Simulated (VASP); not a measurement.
# CSO (R3m) in VASP: single point with LDA

Aim: the single point of CSO with LDA.

All numbers are computed with VASP 6.6.1; they aren't measurements. Logs are shortened: lines on timing, memory, paths and dates and some standing lists are left out, and cuts for length are marked.

## (1) The cell of the first run

Symmetry: R3m, No. 160, trigonal system. Conventional cell: a = 6.588 Å, b = 6.588 Å, c = 6.071 Å, α = 90.00°, β = 90.00°, γ = 120.00°. Within 1.6 Å of C (site symmetry 3m) lie 1 O at 1.18 Å and 1 S at 1.56 Å. S (site symmetry 3m) has 1 C at 1.56 Å within 2.1 Å. Within 1.6 Å of O (site symmetry 3m) lie 1 C at 1.18 Å.

## (2) Single point, LDA

INCAR

```
PREC = Accurate ; ENCUT = 600
EDIFF = 1E-6 ; ISMEAR = 0
SIGMA = 0.01 ; LREAL = False
LASPH = True ; NELM = 120
ALGO = Normal ; ISIF = 2
LWAVE = False ; LCHARG = False
GGA = CA ; NBANDS = 15
GGA_COMPAT = False
```

KPOINTS

```
Automatic mesh
0
Gamma
  4 4 4
```

POSCAR

```
CSO
1.0
    3.2939890000      1.9017850000      2.0235200000
   -3.2939890000      1.9017850000      2.0235200000
    0.0000000000     -3.8035710000      2.0235200000
C S O
1 1 1
Direct
    0.7977030000      0.7977030000      0.7977030000
    0.5410040000      0.5410040000      0.5410040000
    0.9914930000      0.9914930000      0.9914930000
```

Potentials or basis: VASP PAW LDA potentials, release 64 (C, S, O).

Command:

```sh
cat potpaw_LDA.64/C/POTCAR potpaw_LDA.64/S/POTCAR potpaw_LDA.64/O/POTCAR > POTCAR
mpirun -np 1 vasp_std > vasp.out
```

OUTCAR:

```text
PREC = Accurate
   ENCUT = 600
   EDIFF = 1E-6
   ISMEAR = 0
   LREAL = False
   LASPH = True
   NELM = 120
   ISIF = 2
   GGA = CA

 ion  position               nearest neighbor table
   1  0.798  0.798  0.798-   3 1.18   2 1.56
   2  0.541  0.541  0.541-   1 1.56
   3  0.991  0.991  0.991-   1 1.18

  LATTYP: Found a trigonal (rhomboedric) cell.
 ALAT       =     4.3083390700
 COS(alpha) =    -0.1691077240

  Lattice vectors:

 A1 = (   3.2939890000,   1.9017850000,   2.0235200000)
 A2 = (  -3.2939890000,   1.9017850000,   2.0235200000)
 A3 = (   0.0000000000,  -3.8035710000,   2.0235200000)

Analysis of symmetry for initial positions (statically):
=====================================================================
 Subroutine PRICEL returns:
 Original cell was already a primitive cell.

 Routine SETGRP: Setting up the symmetry group for a
 trigonal (rhombohedral) supercell.

 Subroutine GETGRP returns: Found  6 space group operations
 (whereof  6 operations were pure point group operations)
 out of a pool of 12 trial point group operations.

The static configuration has the point symmetry C_3v.

Analysis of symmetry for dynamics (positions and initial velocities):
=====================================================================
 Subroutine PRICEL returns:
 Original cell was already a primitive cell.

 Routine SETGRP: Setting up the symmetry group for a
 trigonal (rhombohedral) supercell.

 Subroutine GETGRP returns: Found  6 space group operations
 (whereof  6 operations were pure point group operations)
 out of a pool of 12 trial point group operations.

The dynamic configuration has the point symmetry C_3v.

 Subroutine INISYM returns: Found  6 space group operations
 (whereof  6 operations are pure point group operations),
 and found     1 'primitive' translations

----------------------------------------------------------------------------------------

                                     Primitive cell

  volume of cell :      76.0576

  direct lattice vectors                    reciprocal lattice vectors
     3.293989000  1.901785000  2.023520000     0.151791642  0.087636950  0.164729463
    -3.293989000  1.901785000  2.023520000    -0.151791642  0.087636950  0.164729463
     0.000000000 -3.803571000  2.023520000     0.000000000 -0.175273901  0.164729419

  length of vectors
     4.308338764  4.308338764  4.308339070     0.240534267  0.240534267  0.240534243

  position of ions in fractional coordinates (direct lattice)
     0.797703000  0.797703000  0.797703000
     0.541004000  0.541004000  0.541004000
     0.991493000  0.991493000  0.991493000

  ion indices of the primitive-cell ions
   primitive index   ion index
                 1           1
                 2           2
                 3           3

----------------------------------------------------------------------------------------

 KPOINTS: Automatic mesh

Automatic generation of k-mesh.
 Grid dimensions read from file:
 generate k-points for:    4    4    4

 Generating k-lattice:

  Cartesian coordinates                     Fractional coordinates (reciprocal lattice)
     0.037947911  0.021909238  0.041182366     0.250000000 -0.000000000 -0.000000000
    -0.037947911  0.021909238  0.041182366    -0.000000000  0.250000000 -0.000000000
     0.000000000 -0.043818475  0.041182355     0.000000000  0.000000000  0.250000000

  Length of vectors
     0.060133567  0.060133567  0.060133561

  Shift w.r.t. Gamma in fractional coordinates (k-lattice)
     0.000000000  0.000000000  0.000000000

 Subroutine IBZKPT returns following result:
 ===========================================

 Found     13 irreducible k-points:

 Following reciprocal coordinates:
            Coordinates               Weight
  0.000000  0.000000  0.000000      1.000000
  0.250000  0.000000  0.000000      6.000000
  0.500000  0.000000  0.000000      3.000000
  0.250000  0.250000  0.000000      6.000000
  0.500000  0.250000  0.000000     12.000000
 -0.250000  0.250000  0.000000      6.000000
  0.500000  0.500000  0.000000      3.000000
  0.250000  0.250000  0.250000      2.000000
  0.500000  0.250000  0.250000      6.000000
 -0.250000  0.250000  0.250000      6.000000
  0.500000  0.500000  0.250000      6.000000
 -0.250000  0.500000  0.250000      6.000000
  0.500000  0.500000  0.500000      1.000000
   k-points           NKPTS =     13   k-points in BZ     NKDIM =     13   number of bands    NBANDS=     15
   number of dos      NEDOS =    301   number of ions     NIONS =      3
   total plane-waves  NPLWV =  46656
   dimension x,y,z NGX =    36 NGY =   36 NGZ =   36
   dimension x,y,z NGXF=    72 NGYF=   72 NGZF=   72
   ions per type =               1   1   1
   NGX,Y,Z   is equivalent  to a cutoff of  13.89, 13.89, 13.89 a.u.
   NGXF,Y,Z  is equivalent  to a cutoff of  27.78, 27.78, 27.78 a.u.
 SYSTEM =  unknown system
   PREC   = accura    normal or accurate (medium, high low for compatibility)
   ISTART =      0    job   : 0-new  1-cont  2-samecut
   ICHARG =      2    charge: 1-file 2-atom 10-const
   ISPIN  =      1    spin polarized calculation?
   LNONCOLLINEAR =      F non collinear calculations
   LSORBIT =      F    spin-orbit coupling
   LASPH  =      T    aspherical Exc in radial PAW
   ENCUT  =  600.0 eV  44.10 Ry    6.64 a.u.   8.60  8.60  8.60*2*pi/ulx,y,z
   NELM   =    120;   NELMIN=  2; NELMDL= -5     # of ELM steps
   EDIFF  = 0.1E-05   stopping-criterion for ELM
   LREAL  =      F    real-space projection
   EDIFFG = 0.1E-04   stopping-criterion for IOM
   NSW    =      0    number of steps for IOM
   IBRION =     -1    ionic relax: 0-MD 1-quasi-New 2-CG
   NFREE  =      0    steps in history (QN), initial steepest desc. (CG)
   ISIF   =      2    stress and relaxation
   ISYM   =      2    0-nonsym 1-usesym 2-fastsym
   POTIM  = 0.5000    time-step for ionic-motion
   TEBEG  =    0.0;   TEEND  =   0.0 temperature during run
   PSTRESS=    0.0 pullay stress
   NELECT =      16.0000    total number of electrons
   NUPDOWN=      -1.0000    fix difference up-down
   EMIN   =  10.00;   EMAX   =-10.00  energy-range for DOS
   EFERMI =   0.00;   METHOD = LEGACY
   ISMEAR =     0;   SIGMA  =   0.01  broadening in eV -4-tet -1-fermi 0-gaus
   EFERMI_NEDOS =   21; number of points for ismear=-14 and -15
   IALGO  =     38    algorithm
   IMIX   =      4    mixing-type and parameters
     AMIX     =   0.40;   BMIX     =  1.00
     AMIX_MAG =   1.60;   BMIX_MAG =  1.00
  volume/ion in A,a.u.               =      25.35       171.09
  Fermi-wavevector in a.u.,A,eV,Ry     =   0.973645  1.839923 12.898117  0.947985
  Thomas-Fermi vector in A             =   2.104041
   LORBIT       =      0    0 simple, 1 ext, 2 COOP (PROOUT), +10 PAW based schemes
   GGA     = CA    functional components
   LHFCALC =     F    Hartree Fock is set to
   AEXX    =    0.0000 exact exchange contribution
   IVDW    =     0    specifies the selected vdW correction
   LEPSILON=     F    determine dielectric tensor
   LRPA    =     F    only Hartree local field effects (RPA)
 non-spin polarized calculation
 Gauss-broadening in eV      SIGMA  =   0.01
  energy-cutoff  :      600.00
  volume of cell :       76.06
 maximum number of plane-waves:      2556
 NGX is ok and might be reduce to    36
   NGX = 17   NGY = 17   NGZ = 17

 number of electron      15.9999998 magnetization

 Free energy of the ion-electron system (eV)
  ---------------------------------------------------
  ext. energy  EPLUGINS =         0.00000000
  ---------------------------------------------------
  free energy    TOTEN  =       -21.41743306 eV

  energy without entropy =      -21.41743306  energy(sigma->0) =      -21.41743306

 E-fermi :  -2.7349     XC(G=0):  -7.2516

 val. band max:       -2.8349116388   @ k =   0.5000   0.0000   0.0000
 cond. band min:       2.0306547859   @ k =   0.0000   0.0000   0.0000
 fundamental gap:      4.8655664248
 Fermi energy:        -2.7348760707

 k-point     1 :       0.0000    0.0000    0.0000
  band No.  band energies     occupation
      1     -23.7857      2.00000
      2     -16.0700      2.00000
      3      -9.0942      2.00000
      4      -6.9902      2.00000
      5      -6.9902      2.00000
      6      -6.8390      2.00000
      7      -2.9746      2.00000
      8      -2.9746      2.00000
      9       2.0307      0.00000
     10       2.0307      0.00000
     11       2.4679      0.00000
     12       5.7378      0.00000
     13       8.6709      0.00000
     14       8.6709      0.00000
     15      10.0272      0.00000

 k-point     2 :       0.2500    0.0000    0.0000
  band No.  band energies     occupation
      1     -23.7813      2.00000
      2     -16.0642      2.00000
      3      -8.9220      2.00000
      4      -7.2344      2.00000
      5      -6.9968      2.00000
      6      -6.9855      2.00000
      7      -3.1384      2.00000
      8      -2.9057      2.00000
      9       2.0958      0.00000
     10       2.2398      0.00000
     11       3.4390      0.00000
     12       5.6839      0.00000
     13       7.7317      0.00000
     14       7.9506      0.00000
     15       9.8175      0.00000
[... 167 lines left out ...]
      3      -8.7232      2.00000
      4      -7.4660      2.00000
      5      -7.2150      2.00000
      6      -7.1766      2.00000
      7      -3.2867      2.00000
      8      -3.0777      2.00000
      9       2.4755      0.00000
     10       2.7431      0.00000
     11       5.0698      0.00000
     12       5.6199      0.00000
     13       6.5949      0.00000
     14       7.3797      0.00000
     15       8.4154      0.00000

 k-point    13 :       0.5000    0.5000    0.5000
  band No.  band energies     occupation
      1     -23.7644      2.00000
      2     -15.9846      2.00000
      3      -8.7684      2.00000
      4      -7.3318      2.00000
      5      -7.3318      2.00000
      6      -7.3258      2.00000
      7      -3.3430      2.00000
      8      -3.3430      2.00000
      9       2.7976      0.00000
     10       2.7976      0.00000
     11       4.6671      0.00000
     12       6.4535      0.00000
     13       6.4535      0.00000
     14       9.1214      0.00000
     15       9.1964      0.00000

------------------------ aborting loop because EDIFF is reached ----------------------------------------

  FORCE on cell =-STRESS in cart. coord.  units (eV):
  Direction    XX          YY          ZZ          XY          YZ          ZX
  --------------------------------------------------------------------------------------
  -------------------------------------------------------------------------------------
  Total       -0.4918007     -0.4918007     -2.1902149      0.0000000      0.0000004      0.0000000
  in kB      -10.3599428    -10.3599417    -46.1375924      0.0000000      0.0000076      0.0000000
  external PRESSURE =     -22.2858257 kB  Pullay stress =       0.0000000 kB

 VOLUME and BASIS-vectors are now :
 -----------------------------------------------------------------------------
  energy-cutoff  :      600.00
  volume of cell :       76.06
      direct lattice vectors                 reciprocal lattice vectors
     3.293989000  1.901785000  2.023520000     0.151791642  0.087636950  0.164729463
    -3.293989000  1.901785000  2.023520000    -0.151791642  0.087636950  0.164729463
     0.000000000 -3.803571000  2.023520000     0.000000000 -0.175273901  0.164729419

 POSITION                                       TOTAL-FORCE (eV/Angst)
 -----------------------------------------------------------------------------------
      0.00000     -0.00000      4.84250         0.000000     -0.000000      0.259958
      0.00000     -0.00000      3.28420         0.000000     -0.000000      0.449587
      0.00000     -0.00000      6.01892         0.000000      0.000000     -0.709545
 -----------------------------------------------------------------------------------
    total drift:                                0.000000     -0.000004     -0.000063

  FREE ENERGIE OF THE ION-ELECTRON SYSTEM (eV)
  ---------------------------------------------------
  free  energy   TOTEN  =       -21.4174330580 eV

  energy  without entropy=      -21.4174330580  energy(sigma->0) =      -21.41743306
```

Run time: 28 s. Hardware: 1 thread of Intel Xeon 8259CL, shared host; peak memory 0.17 GiB.

What came out:

```yaml
Free_energy: -21.4174 eV
Pressure: -2.2 GPa
Largest_force: 0.710 eV/Å
Band_gap_on_the_k_mesh: 4.87 eV, indirect (least direct gap 5.00 eV)
```

Forces in eV/Å, atoms in the order of the input:
```
C    0.000  0.000  0.260
S    0.000  0.000  0.450
O    0.000  0.000 -0.710
```

Levels at points of the mesh, in eV from the valence-band top:
```tsv
k point	band 5	band 6	band 7	band 8	band 9	band 10	band 11	band 12
(0.00, 0.00, 0.00)	-4.16	-4.00	-0.14	-0.14	4.87	4.87	5.30	8.57
(0.50, 0.00, 0.00)	-4.26	-4.17	-0.45	0.00	5.00	5.42	7.72	8.41
(0.50, 0.50, 0.00)	-4.26	-4.08	-0.19	-0.15	4.88	5.21	6.94	8.64
(0.50, 0.50, 0.50)	-4.50	-4.49	-0.51	-0.51	5.63	5.63	7.50	9.29
```

A k mesh can miss the band edges. As with any semilocal functional, this LDA gap is likely too small.
